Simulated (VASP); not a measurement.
# MoF6 (Cm) in VASP: relaxation of the atoms with LDA

Aim: the relaxation of the atoms of MoF6 with LDA.

Everything below comes from runs of VASP 6.6.1. Logs are shortened: lines on timing, memory, paths and dates and some standing lists are left out, and cuts for length are marked.

## 1. The cell of the first run

Symmetry: Cm, No. 8, monoclinic system. The conventional cell has a = 8.959 Å, b = 6.335 Å, c = 6.335 Å, α = 90.00°, β = 135.00°, γ = 90.00°. Mo (site symmetry m) has 6 F at 1.83 to 1.88 Å within 2.4 Å. F (site symmetry 1) has 1 Mo at 1.83 Å within 2.4 Å. Within 2.4 Å of F (site symmetry m) lie 1 Mo at 1.83 Å. F (site symmetry m) has 1 Mo at 1.83 Å within 2.4 Å. F (site symmetry m) has 1 Mo at 1.83 Å within 2.4 Å. Within 2.5 Å of F (site symmetry m) lie 1 Mo at 1.88 Å.

## 2. Relaxation of the atoms, LDA

Input file INCAR:

```
SYSTEM = MoF6
PREC     = Accurate       ! precision mode
ENCUT    = 520            ! plane-wave cutoff, eV
EDIFF    = 1E-6           ! SCF threshold, eV
ISMEAR   = 0              ! smearing method
SIGMA    = 0.01           ! smearing width, eV
LREAL    = .FALSE.        ! projectors in reciprocal space
LASPH    = .TRUE.         ! aspherical terms in the spheres
NELM     = 100            ! most SCF steps
ALGO     = Normal         ! electronic algorithm
ISIF     = 2              ! what is computed and relaxed
LWAVE    = .FALSE.        ! write WAVECAR
LCHARG   = .FALSE.        ! write CHGCAR
IBRION   = 2              ! ionic algorithm
NSW      = 60             ! ionic steps
EDIFFG   = -0.1           ! ionic threshold
```

Input file KPOINTS:

```
Automatic mesh
0
Gamma
  2 2 2
  0.5 0.5 0.5
```

Input file POSCAR:

```
MoF6
1.0
   -3.1673430000      3.1673430000      3.1673430000
    3.1673430000     -3.1673430000      3.1673430000
    3.1673430000      3.1673430000     -3.1673430000
Mo F
1 6
Direct
    0.0000000000      0.0000000000      0.0000000000
    0.7106710000      0.7106710000      0.0000000000
    0.2893290000      0.2893290000      0.0000000000
    0.0000000000      0.2893290000      0.2893290000
    0.0000000000      0.7106710000      0.7106710000
    0.7106710000      0.0000000000      0.7106710000
    0.2972220000      0.0078930000      0.3051150000
```

Potentials or basis: VASP PAW LDA potentials, release 64 (Mo_sv, F).

The run is started by

```sh
> cat potpaw_LDA.64/Mo_sv/POTCAR potpaw_LDA.64/F/POTCAR > POTCAR
> mpirun -np 1 vasp_std > vasp.out
```

OUTCAR:

```text
SYSTEM = MoF6
   PREC = Accurate
   ENCUT = 520
   EDIFF = 1E-6
   ISMEAR = 0
   LREAL = .FALSE.
   LASPH = .TRUE.
   NELM = 100
   ISIF = 2
   IBRION = 2
   NSW = 60
   EDIFFG = -0.1

 ion  position               nearest neighbor table
   1  0.000  0.000  0.000-   2 1.83   3 1.83   4 1.83   5 1.83   6 1.83   7 1.88
   2  0.711  0.711  0.000-   1 1.83
   3  0.289  0.289  0.000-   1 1.83
   4  0.000  0.289  0.289-   1 1.83
   5  0.000  0.711  0.711-   1 1.83
   6  0.711  0.000  0.711-   1 1.83
   7  0.297  0.008  0.305-   1 1.88

  LATTYP: Found a body centered cubic cell.
 ALAT       =     6.3346860000

  Lattice vectors:

 A1 = (  -3.1673430000,   3.1673430000,   3.1673430000)
 A2 = (   3.1673430000,  -3.1673430000,   3.1673430000)
 A3 = (   3.1673430000,   3.1673430000,  -3.1673430000)

Analysis of symmetry for initial positions (statically):
=====================================================================
 Subroutine PRICEL returns:
 Original cell was already a primitive cell.

 Routine SETGRP: Setting up the symmetry group for a
 body centered cubic supercell.

 Subroutine GETGRP returns: Found  2 space group operations
 (whereof  2 operations were pure point group operations)
 out of a pool of 48 trial point group operations.

The static configuration has the point symmetry C_1h.

Analysis of symmetry for dynamics (positions and initial velocities):
=====================================================================
 Subroutine PRICEL returns:
 Original cell was already a primitive cell.

 Routine SETGRP: Setting up the symmetry group for a
 body centered cubic supercell.

 Subroutine GETGRP returns: Found  2 space group operations
 (whereof  2 operations were pure point group operations)
 out of a pool of 48 trial point group operations.

The dynamic configuration has the point symmetry C_1h.

 Subroutine INISYM returns: Found  2 space group operations
 (whereof  2 operations are pure point group operations),
 and found     1 'primitive' translations

----------------------------------------------------------------------------------------

                                     Primitive cell

  volume of cell :     127.0999

  direct lattice vectors                    reciprocal lattice vectors
    -3.167343000  3.167343000  3.167343000     0.000000000  0.157861021  0.157861021
     3.167343000 -3.167343000  3.167343000     0.157861021  0.000000000  0.157861021
     3.167343000  3.167343000 -3.167343000     0.157861021  0.157861021  0.000000000

  length of vectors
     5.485999001  5.485999001  5.485999001     0.223249197  0.223249197  0.223249197

  position of ions in fractional coordinates (direct lattice)
     0.000000000  0.000000000  0.000000000
     0.710671000  0.710671000  0.000000000
     0.289329000  0.289329000  0.000000000
     0.000000000  0.289329000  0.289329000
     0.000000000  0.710671000  0.710671000
     0.710671000  0.000000000  0.710671000
     0.297222000  0.007893000  0.305115000

  ion indices of the primitive-cell ions
   primitive index   ion index
                 1           1
                 2           2
                 3           3
                 4           4
                 5           5
                 6           6
                 7           7

----------------------------------------------------------------------------------------

 KPOINTS: Automatic mesh

Automatic generation of k-mesh.
 Grid dimensions read from file:
 generate k-points for:    2    2    2

 Generating k-lattice:

  Cartesian coordinates                     Fractional coordinates (reciprocal lattice)
     0.000000000  0.078930511  0.078930511     0.500000000  0.000000000  0.000000000
     0.078930511  0.000000000  0.078930511     0.000000000  0.500000000  0.000000000
     0.078930511  0.078930511  0.000000000     0.000000000  0.000000000  0.500000000

  Length of vectors
     0.111624598  0.111624598  0.111624598

  Shift w.r.t. Gamma in fractional coordinates (k-lattice)
     0.500000000  0.500000000  0.500000000

 Subroutine IBZKPT returns following result:
 ===========================================

 Found      4 irreducible k-points:

 Following reciprocal coordinates:
            Coordinates               Weight
  0.250000  0.250000  0.250000      2.000000
 -0.250000  0.250000  0.250000      2.000000
  0.250000 -0.250000  0.250000      2.000000
  0.250000  0.250000 -0.250000      2.000000
   k-points           NKPTS =      4   k-points in BZ     NKDIM =      4   number of bands    NBANDS=     33
   number of dos      NEDOS =    301   number of ions     NIONS =      7
   total plane-waves  NPLWV =  74088
   dimension x,y,z NGX =    42 NGY =   42 NGZ =   42
   dimension x,y,z NGXF=    84 NGYF=   84 NGZF=   84
   ions per type =               1   6
   NGX,Y,Z   is equivalent  to a cutoff of  12.73, 12.73, 12.73 a.u.
   NGXF,Y,Z  is equivalent  to a cutoff of  25.46, 25.46, 25.46 a.u.
 SYSTEM =  MoF6
   PREC   = accura    normal or accurate (medium, high low for compatibility)
   ISTART =      0    job   : 0-new  1-cont  2-samecut
   ICHARG =      2    charge: 1-file 2-atom 10-const
   ISPIN  =      1    spin polarized calculation?
   LNONCOLLINEAR =      F non collinear calculations
   LSORBIT =      F    spin-orbit coupling
   LASPH  =      T    aspherical Exc in radial PAW
   ENCUT  =  520.0 eV  38.22 Ry    6.18 a.u.  10.20 10.20 10.20*2*pi/ulx,y,z
   NELM   =    100;   NELMIN=  2; NELMDL= -5     # of ELM steps
   EDIFF  = 0.1E-05   stopping-criterion for ELM
   LREAL  =      F    real-space projection
   EDIFFG = -.1E+00   stopping-criterion for IOM
   NSW    =     60    number of steps for IOM
   IBRION =      2    ionic relax: 0-MD 1-quasi-New 2-CG
   NFREE  =      1    steps in history (QN), initial steepest desc. (CG)
   ISIF   =      2    stress and relaxation
   ISYM   =      2    0-nonsym 1-usesym 2-fastsym
   POTIM  = 0.5000    time-step for ionic-motion
   TEBEG  =    0.0;   TEEND  =   0.0 temperature during run
   PSTRESS=    0.0 pullay stress
   NELECT =      56.0000    total number of electrons
   NUPDOWN=      -1.0000    fix difference up-down
   EMIN   =  10.00;   EMAX   =-10.00  energy-range for DOS
   EFERMI =   0.00;   METHOD = LEGACY
   ISMEAR =     0;   SIGMA  =   0.01  broadening in eV -4-tet -1-fermi 0-gaus
   EFERMI_NEDOS =   21; number of points for ismear=-14 and -15
   IALGO  =     38    algorithm
   IMIX   =      4    mixing-type and parameters
     AMIX     =   0.40;   BMIX     =  1.00
     AMIX_MAG =   1.60;   BMIX_MAG =  1.00
  volume/ion in A,a.u.               =      18.16       122.53
  Fermi-wavevector in a.u.,A,eV,Ry     =   1.245726  2.354080 21.113962  1.551832
  Thomas-Fermi vector in A             =   2.379935
   LORBIT       =      0    0 simple, 1 ext, 2 COOP (PROOUT), +10 PAW based schemes
   GGA     = CA    functional components
   LHFCALC =     F    Hartree Fock is set to
   AEXX    =    0.0000 exact exchange contribution
   IVDW    =     0    specifies the selected vdW correction
   LEPSILON=     F    determine dielectric tensor
   LRPA    =     F    only Hartree local field effects (RPA)
 conjugate gradient relaxation of ions
 non-spin polarized calculation
 Gauss-broadening in eV      SIGMA  =   0.01
  energy-cutoff  :      520.00
  volume of cell :      127.10
 maximum number of plane-waves:      3424
 NGX is ok and might be reduce to    42
   NGX = 21   NGY = 21   NGZ = 21

--------------------------------------- Ionic step        1  -------------------------------------------

 number of electron      56.0000002 magnetization

 Free energy of the ion-electron system (eV)
  ---------------------------------------------------
  ext. energy  EPLUGINS =         0.00000000
  ---------------------------------------------------
  free energy    TOTEN  =       -42.95263353 eV

  energy without entropy =      -42.95263353  energy(sigma->0) =      -42.95263353

------------------------ aborting loop because EDIFF is reached ----------------------------------------

  FORCE on cell =-STRESS in cart. coord.  units (eV):
  Direction    XX          YY          ZZ          XY          YZ          ZX
  --------------------------------------------------------------------------------------
  -------------------------------------------------------------------------------------
  Total       -1.4504754     -3.7575308     -1.4513523     -0.3336932      0.0000000      0.0000000
  in kB      -18.2841871    -47.3661247    -18.2952421     -4.2064198      0.0000000      0.0000000
  external PRESSURE =     -27.9818513 kB  Pullay stress =       0.0000000 kB
[... 149 lines left out ...]
  energy  without entropy=      -42.9960486883  energy(sigma->0) =      -42.99604869

--------------------------------------- Ionic step        5  -------------------------------------------

 number of electron      56.0000018 magnetization

 Free energy of the ion-electron system (eV)
  ---------------------------------------------------
  ext. energy  EPLUGINS =         0.00000000
  ---------------------------------------------------
  free energy    TOTEN  =       -43.00228147 eV

  energy without entropy =      -43.00228147  energy(sigma->0) =      -43.00228147

 E-fermi :  -5.1007     XC(G=0):  -8.1397

 val. band max:       -5.2091746067   @ k =   0.2500   0.2500  -0.2500
 cond. band min:      -0.8427852478   @ k =   0.2500   0.2500   0.2500
 fundamental gap:      4.3663893589
 Fermi energy:        -5.1007416376

 k-point     1 :       0.2500    0.2500    0.2500
  band No.  band energies     occupation
      1     -65.5946      2.00000
      2     -40.0723      2.00000
      3     -40.0715      2.00000
      4     -40.0631      2.00000
      5     -25.0829      2.00000
      6     -25.0638      2.00000
[... 167 lines left out ...]
  FREE ENERGIE OF THE ION-ELECTRON SYSTEM (eV)
  ---------------------------------------------------
  free  energy   TOTEN  =       -43.0022814662 eV

  energy  without entropy=      -43.0022814662  energy(sigma->0) =      -43.00228147

 reached required accuracy - stopping structural energy minimisation
```

Run time: 52 s. Hardware: 1 thread of Intel Xeon Platinum 8375C at 2.90GHz (Ice Lake), shared host; peak memory 0.21 GiB.

What came out:

- Free energy: -43.0023 eV
- Energy gained by relaxing: 7.1 meV/atom
- Ionic steps: 5
- Pressure after relaxing: -0.3 GPa
- Largest force after relaxing: 0.095 eV/Å
- Band gap on the k mesh: 4.37 eV, indirect (least direct gap 4.42 eV)

Forces in eV/Å, atoms in the order of the input:
```
Mo   0.054 -0.021  0.000
F   -0.011  0.032 -0.061
F   -0.011  0.032  0.061
F    0.076 -0.026  0.000
F   -0.044  0.084  0.000
F    0.020 -0.060  0.000
F   -0.084 -0.041  0.000
```

The path:
```csv
step,energy change (eV),largest force (eV/Å),pressure (GPa)
1,0.0000,1.5062,-2.80
2,0.0357,2.9647,1.42
3,-0.0430,0.5160,-1.10
4,-0.0434,0.6580,0.47
5,-0.0496,0.0946,-0.31
```

Final structure:
```xyz
7
Lattice="-3.1673 3.1673 3.1673 3.1673 -3.1673 3.1673 3.1673 3.1673 -3.1673" Properties=species:S:1:pos:R:3 pbc="T T T"
Mo    0.0019    0.0142    0.0000
F    -0.0007    0.0017    4.5098
F    -0.0007    0.0017    1.8249
F    -1.3404    3.1657    3.1673
F     4.5117    0.0046    0.0000
F     0.0012    4.5230    0.0000
F     0.0443    1.8413    0.0000
```

Levels at points of the mesh, in eV from the valence-band top:
| k point | band 24 | band 25 | band 26 | band 27 | band 28 | band 29 | band 30 | band 31 | band 32 | band 33 |
| --- | --- | --- | --- | --- | --- | --- | --- | --- | --- | --- |
| (0.25, 0.25, 0.25) | -0.66 | -0.65 | -0.14 | -0.13 | -0.13 | 4.37 | 4.37 | 4.38 | 9.54 | 9.56 |

Caveat: the k points lie up to 0.70 Å⁻¹ apart; the relaxation stopped at a loose force limit of 0.1 eV/Å, so its end isn't a converged minimum. A k mesh can miss the band edges.
